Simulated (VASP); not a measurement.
# Na (Im-3m) in VASP: notebook, part 2 of 3

VASP 6.6.1. The steps go on from the part before.

## 4. Relaxation of cell and atoms, PBEsol, target pressure 120 GPa, at which the enthalpy is minimised

This run uses another cell than the first one, of 8.26 Å³/atom.

The input, INCAR:

```
SYSTEM = Na
PREC = Accurate ; ENCUT = 500
EDIFF = 1E-7 ; ISMEAR = 0
SIGMA = 0.1 ; LREAL = .False.
LASPH = .True. ; NELM = 120
ALGO = Normal ; ISIF = 3
LWAVE = .False. ; LCHARG = .False.
GGA = PS ; IBRION = 2
NSW = 70 ; EDIFFG = -0.004
PSTRESS = 1200.0 ; GGA_COMPAT = .False.
NELMIN = 4
```

The input, KPOINTS:

```
Automatic mesh
0
Gamma
  22 22 22
  0 0 0
```

The input, POSCAR:

```
Na
1.0
   -1.2735646369      1.2735646369      1.2735646369
    1.2735646369     -1.2735646369      1.2735646369
    1.2735646369      1.2735646369     -1.2735646369
Na
1
Direct
    0.0000000000      0.0000000000      0.0000000000
```

Potentials or basis: VASP PAW PBE potentials, release 64 (Na_pv).

On the command line:

```console
$ cat potpaw_PBE.64/Na_pv/POTCAR > POTCAR
$ mpirun -np 1 vasp_std > vasp.out
```

OUTCAR:

```text
SYSTEM = Na
   PREC = Accurate
   ENCUT = 500
   EDIFF = 1E-7
   ISMEAR = 0
   LREAL = .False.
   LASPH = .True.
   NELM = 120
   ISIF = 3
   GGA = PS
   IBRION = 2
   NSW = 70
   EDIFFG = -0.004
   PSTRESS = 1200.0
   NELMIN = 4

 ion  position               nearest neighbor table
   1  0.000  0.000  0.000-

  LATTYP: Found a body centered cubic cell.
 ALAT       =     2.5471292738

  Lattice vectors:

 A1 = (  -1.2735646369,   1.2735646369,   1.2735646369)
 A2 = (   1.2735646369,  -1.2735646369,   1.2735646369)
 A3 = (   1.2735646369,   1.2735646369,  -1.2735646369)

Analysis of symmetry for initial positions (statically):
=====================================================================
 Subroutine PRICEL returns:
 Original cell was already a primitive cell.

 Routine SETGRP: Setting up the symmetry group for a
 body centered cubic supercell.

 Subroutine GETGRP returns: Found 48 space group operations
 (whereof 48 operations were pure point group operations)
 out of a pool of 48 trial point group operations.

The static configuration has the point symmetry O_h .

Analysis of symmetry for dynamics (positions and initial velocities):
=====================================================================
 Subroutine PRICEL returns:
 Original cell was already a primitive cell.

 Routine SETGRP: Setting up the symmetry group for a
 body centered cubic supercell.

 Subroutine GETGRP returns: Found 48 space group operations
 (whereof 48 operations were pure point group operations)
 out of a pool of 48 trial point group operations.

The dynamic configuration has the point symmetry O_h .

 Subroutine INISYM returns: Found 48 space group operations
 (whereof 48 operations are pure point group operations),
 and found     1 'primitive' translations

----------------------------------------------------------------------------------------

                                     Primitive cell

  volume of cell :       8.2627

  direct lattice vectors                    reciprocal lattice vectors
    -1.273564637  1.273564637  1.273564637     0.000000000  0.392598841  0.392598841
     1.273564637 -1.273564637  1.273564637     0.392598841  0.000000000  0.392598841
     1.273564637  1.273564637 -1.273564637     0.392598841  0.392598841  0.000000000

  length of vectors
     2.205878658  2.205878658  2.205878658     0.555218605  0.555218605  0.555218605

  position of ions in fractional coordinates (direct lattice)
     0.000000000  0.000000000  0.000000000

  ion indices of the primitive-cell ions
   primitive index   ion index
                 1           1

----------------------------------------------------------------------------------------

 KPOINTS: Automatic mesh

Automatic generation of k-mesh.
 Grid dimensions read from file:
 generate k-points for:   22   22   22

 Generating k-lattice:

  Cartesian coordinates                     Fractional coordinates (reciprocal lattice)
     0.000000000  0.017845402  0.017845402     0.045454545  0.000000000  0.000000000
     0.017845402  0.000000000  0.017845402     0.000000000  0.045454545  0.000000000
     0.017845402  0.017845402  0.000000000     0.000000000  0.000000000  0.045454545

  Length of vectors
     0.025237209  0.025237209  0.025237209

  Shift w.r.t. Gamma in fractional coordinates (k-lattice)
     0.000000000  0.000000000  0.000000000

 Subroutine IBZKPT returns following result:
 ===========================================

 Found    328 irreducible k-points:

 Following reciprocal coordinates:
            Coordinates               Weight
  0.000000  0.000000  0.000000      1.000000
  0.045455  0.000000  0.000000     12.000000
  0.090909  0.000000  0.000000     12.000000
  0.136364  0.000000  0.000000     12.000000
  0.181818  0.000000  0.000000     12.000000
  0.227273  0.000000  0.000000     12.000000
[... 16 lines left out ...]
  0.090909  0.090909  0.000000     24.000000
  0.136364  0.090909  0.000000     48.000000
 [... further k-points ...]
   k-points           NKPTS =    328   k-points in BZ     NKDIM =    328   number of bands    NBANDS=      7
   number of dos      NEDOS =    301   number of ions     NIONS =      1
   total plane-waves  NPLWV =   4096
   dimension x,y,z NGX =    16 NGY =   16 NGZ =   16
   dimension x,y,z NGXF=    32 NGYF=   32 NGZF=   32
   ions per type =               1
   NGX,Y,Z   is equivalent  to a cutoff of  12.06, 12.06, 12.06 a.u.
   NGXF,Y,Z  is equivalent  to a cutoff of  24.12, 24.12, 24.12 a.u.
 SYSTEM =  Na
   PREC   = accura    normal or accurate (medium, high low for compatibility)
   ISTART =      0    job   : 0-new  1-cont  2-samecut
   ICHARG =      2    charge: 1-file 2-atom 10-const
   ISPIN  =      1    spin polarized calculation?
   LNONCOLLINEAR =      F non collinear calculations
   LSORBIT =      F    spin-orbit coupling
   LASPH  =      T    aspherical Exc in radial PAW
   ENCUT  =  500.0 eV  36.75 Ry    6.06 a.u.   4.02  4.02  4.02*2*pi/ulx,y,z
   NELM   =    120;   NELMIN=  4; NELMDL= -5     # of ELM steps
   EDIFF  = 0.1E-06   stopping-criterion for ELM
   LREAL  =      F    real-space projection
   EDIFFG = -.4E-02   stopping-criterion for IOM
   NSW    =     70    number of steps for IOM
   IBRION =      2    ionic relax: 0-MD 1-quasi-New 2-CG
   NFREE  =      1    steps in history (QN), initial steepest desc. (CG)
   ISIF   =      3    stress and relaxation
   ISYM   =      2    0-nonsym 1-usesym 2-fastsym
   POTIM  = 0.5000    time-step for ionic-motion
   TEBEG  =    0.0;   TEEND  =   0.0 temperature during run
   PSTRESS= 1200.0 pullay stress
   NELECT =       7.0000    total number of electrons
   NUPDOWN=      -1.0000    fix difference up-down
   EMIN   =  10.00;   EMAX   =-10.00  energy-range for DOS
   EFERMI =   0.00;   METHOD = LEGACY
   ISMEAR =     0;   SIGMA  =   0.10  broadening in eV -4-tet -1-fermi 0-gaus
   EFERMI_NEDOS =   21; number of points for ismear=-14 and -15
   IALGO  =     38    algorithm
   IMIX   =      4    mixing-type and parameters
     AMIX     =   0.40;   BMIX     =  1.00
     AMIX_MAG =   1.60;   BMIX_MAG =  1.00
  volume/ion in A,a.u.               =       8.26        55.76
  Fermi-wavevector in a.u.,A,eV,Ry     =   1.549054  2.927287 32.648103  2.399568
  Thomas-Fermi vector in A             =   2.653916
   LORBIT       =      0    0 simple, 1 ext, 2 COOP (PROOUT), +10 PAW based schemes
   GGA     = PS    functional components
   LHFCALC =     F    Hartree Fock is set to
   AEXX    =    0.0000 exact exchange contribution
   IVDW    =     0    specifies the selected vdW correction
   LEPSILON=     F    determine dielectric tensor
   LRPA    =     F    only Hartree local field effects (RPA)
 conjugate gradient relaxation of ions
 non-spin polarized calculation
 Gauss-broadening in eV      SIGMA  =   0.10
  energy-cutoff  :      500.00
  volume of cell :        8.26
 maximum number of plane-waves:       236
   NGX =  7   NGY =  7   NGZ =  7

--------------------------------------- Ionic step        1  -------------------------------------------

 number of electron       7.0000008 magnetization

 Free energy of the ion-electron system (eV)
  ---------------------------------------------------
  ext. energy  EPLUGINS =         0.00000000
  ---------------------------------------------------
  free energy    TOTEN  =         3.59641573 eV

  energy without entropy =        3.59745562  energy(sigma->0) =        3.59693567

 E-fermi :  11.6869     XC(G=0): -12.4088

 val. band max:       11.6273161890   @ k =  -0.3636   0.4545   0.0909
 cond. band min:      11.7169851728   @ k =  -0.4091   0.4545   0.0455
 fundamental gap:      0.0896689837
 Fermi energy:        11.6868523363
[... 595 lines left out ...]
  energy  without entropy=        1.7651988569  energy(sigma->0) =        1.76463528

  enthalpy is  TOTEN    =         9.4049449715 eV   P V=        7.6408732693

[... ionic steps 4 to 16 ...]

--------------------------------------- Ionic step       17  -------------------------------------------

 number of electron       7.0000002 magnetization

------------------------ aborting loop because EDIFF is reached ----------------------------------------
[... 69 lines left out ...]
--------------------------------------- Ionic step       19  -------------------------------------------

 number of electron       7.0000002 magnetization

 Free energy of the ion-electron system (eV)
  ---------------------------------------------------
  ext. energy  EPLUGINS =         0.00000000
  ---------------------------------------------------
  free energy    TOTEN  =         1.93475803 eV

  energy without entropy =        1.93587417  energy(sigma->0) =        1.93531610

 E-fermi :   8.9971     XC(G=0): -11.4112

 val. band max:        8.9559567428   @ k =  -0.3636   0.4091   0.1818
 cond. band min:       9.0320408443   @ k =  -0.4091   0.4545   0.0455
 fundamental gap:      0.0760841015
 Fermi energy:         8.9971442344
[... 272 lines left out ...]
  energy  without entropy=        1.9358741743  energy(sigma->0) =        1.93531610

  enthalpy is  TOTEN    =         9.3992384965 eV   P V=        7.4644804712

 reached required accuracy - stopping structural energy minimisation
```

OSZICAR:

```text
N       E                     dE             d eps       ncg     rms          rms(c)
DAV:   1     0.169391578727E+02    0.16939E+02   -0.45883E+03  4606   0.135E+03
DAV:   2     0.360451635235E+01   -0.13335E+02   -0.13316E+02  5803   0.128E+02
DAV:   3     0.355204743202E+01   -0.52469E-01   -0.52467E-01  5285   0.107E+01
DAV:   4     0.355192695140E+01   -0.12048E-03   -0.12048E-03  6314   0.425E-01
[... 128 lines left out ...]
       N       E                     dE             d eps       ncg     rms          rms(c)
DAV:   1     0.193475233766E+01    0.29055E-02   -0.19053E-04  4634   0.351E-01    0.168E-02
DAV:   2     0.193475678666E+01    0.44490E-05   -0.52249E-06  5096   0.576E-02    0.843E-03
DAV:   3     0.193475796220E+01    0.11755E-05   -0.22535E-06  5313   0.366E-02    0.960E-04
DAV:   4     0.193475802534E+01    0.63138E-07   -0.90195E-08  2310   0.774E-03
  19 F= 0.93992385E+01 E0= 0.93997966E+01  d E =-.192691E-04
```

Run time: 70 s. Hardware: 1 thread of Intel Xeon 8481C, shared host; peak memory 0.12 GiB.

Results:

| Item | Value |
| --- | --- |
| Free energy | 1.9348 eV |
| Relaxed volume | 9.97 Å³/atom |
| Relaxed cell | a = 2.348 Å, b = 2.348 Å, c = 2.348 Å, α = 109.47°, β = 109.47°, γ = 109.47° |
| Space group after relaxing (to 0.1 Å) | Im-3m (No. 229) |
| Energy change on relaxing (the run minimises the enthalpy) | -1661.7 meV/atom |
| Ionic steps | 19 |
| Pressure after relaxing | 120.0 GPa |
| Band gap on the k mesh | zero (an odd number of electrons rules out a gap without spin polarisation) |

Step by step:
| step | energy change (eV) | largest force (eV/Å) | pressure (GPa) | volume (Å³) |
| --- | --- | --- | --- | --- |
| 1 | 0.0000 | 0.0000 | 201.72 | 8.26 |
| 2 | -3.6463 | 0.0000 | 41.32 | 14.40 |
| 3 | -1.8323 | 0.0000 | 112.35 | 10.20 |
| 4 | -1.6780 | 0.0000 | 119.27 | 9.99 |
| 5 | -1.6505 | 0.0000 | 120.56 | 9.95 |
| 6 | -1.6508 | 0.0000 | 120.50 | 9.95 |
| 7 | -1.6516 | 0.0000 | 120.46 | 9.95 |
| 8 | -1.6516 | 0.0000 | 120.46 | 9.95 |
| 9 | -1.6516 | 0.0000 | 120.46 | 9.95 |
| 10 | -1.6516 | 0.0000 | 120.46 | 9.95 |
| 11 | -1.6517 | 0.0000 | 120.46 | 9.95 |
| 12 | -1.6518 | 0.0000 | 120.45 | 9.95 |
| 13 | -1.6520 | 0.0000 | 120.45 | 9.95 |
| 14 | -1.6524 | 0.0000 | 120.43 | 9.95 |
| 15 | -1.6532 | 0.0000 | 120.39 | 9.95 |
| 16 | -1.6548 | 0.0000 | 120.31 | 9.96 |
| 17 | -1.6581 | 0.0000 | 120.16 | 9.96 |
| 18 | -1.6646 | 0.0000 | 119.87 | 9.97 |
| 19 | -1.6617 | 0.0000 | 120.02 | 9.97 |

Final structure:
```
Na
1.0
    -1.35568    1.35568    1.35568
     1.35568   -1.35568    1.35568
     1.35568    1.35568   -1.35568
Na
1
Direct
  0.00000 0.00000 0.00000
```

Caveat: the cell is relaxed towards a set pressure, so the run minimises the enthalpy, not the energy; the volume moved by over 15 % at a fixed basis, so the end points are rough; the PAW data sets were made with another functional, which shifts forces and pressure a little. Zero-point motion and thermal expansion aren't in these numbers.

## 5. Relaxation of cell and atoms, PBEsol, target pressure 400 GPa, at which the enthalpy is minimised

This run uses another cell than the first one, of 6.38 Å³/atom.

The input, INCAR:

```
PREC = Accurate
ENCUT = 500
EDIFF = 1E-7
ISMEAR = 0
SIGMA = 0.1
LREAL = F
LASPH = T
NELM = 120
ALGO = Normal
ISIF = 3
LWAVE = F
LCHARG = F
GGA = PS
IBRION = 2
NSW = 70
EDIFFG = -0.004
PSTRESS = 4000.0
GGA_COMPAT = F
NELMIN = 4
```

The input, KPOINTS:

```
regular mesh
0
Gamma
  22 22 22
```

The input, POSCAR:

```
Na
1.0
   -1.1681301579      1.1681301579      1.1681301579
    1.1681301579     -1.1681301579      1.1681301579
    1.1681301579      1.1681301579     -1.1681301579
Na
1
Direct
    0.0000000000      0.0000000000      0.0000000000
```

On the command line:

```console
$ cat potpaw_PBE.64/Na_pv/POTCAR > POTCAR
$ mpirun -np 1 vasp_std > vasp.out
```

It took 25 s on 1 thread of AMD EPYC (Zen 3), shared host; peak memory 0.09 GiB.

It converged, with:

| Item | Value |
| --- | --- |
| Free energy | 6.9237 eV |
| Relaxed volume | 6.40 Å³/atom |
| Relaxed cell | a = 2.026 Å, b = 2.026 Å, c = 2.026 Å, α = 109.47°, β = 109.47°, γ = 109.47° |
| Space group after relaxing (to 0.1 Å) | Im-3m (No. 229) |
| Energy change on relaxing (the run minimises the enthalpy) | -58.8 meV/atom |
| Ionic steps | 3 |
| Pressure after relaxing | 400.0 GPa |
| Band gap on the k mesh | zero (an odd number of electrons rules out a gap without spin polarisation) |

The path:
```tsv
step	energy change (eV)	largest force (eV/Å)	pressure (GPa)	volume (Å³)
1	0.0000	0.0000	403.89	6.38
2	-0.3518	0.0000	380.70	6.52
3	-0.0588	0.0000	399.98	6.40
```

Final structure:
```
Na
1.0
    -1.16956    1.16956    1.16956
     1.16956   -1.16956    1.16956
     1.16956    1.16956   -1.16956
Na
1
Direct
  0.00000 0.00000 0.00000
```

Levels at points of the mesh, in eV from the Fermi level:
| k point | band 1 | band 2 | band 3 | band 4 | band 5 | band 6 | band 7 |
| --- | --- | --- | --- | --- | --- | --- | --- |
| (0.00, 0.00, 0.00) | -29.13 | -29.13 | -29.13 | -9.09 | 25.94 | 25.94 | 25.94 |
| (0.50, 0.00, 0.00) | -33.35 | -30.13 | -29.25 | 1.24 | 2.54 | 14.75 | 23.49 |
| (0.50, 0.50, 0.50) | -31.51 | -31.51 | -31.51 | 3.06 | 3.06 | 15.97 | 15.97 |

Caveat: the cell is relaxed towards a set pressure, so the run minimises the enthalpy, not the energy; atoms lie so close that the PAW spheres overlap strongly, which falsifies energies and pressures; the PAW data sets were made with another functional, which shifts forces and pressure a little. Zero-point motion and thermal expansion aren't in these numbers.

(Continued in part 3 of 3.)

The gap in the log of VASP goes by the Fermi energy; the results here count the filled bands.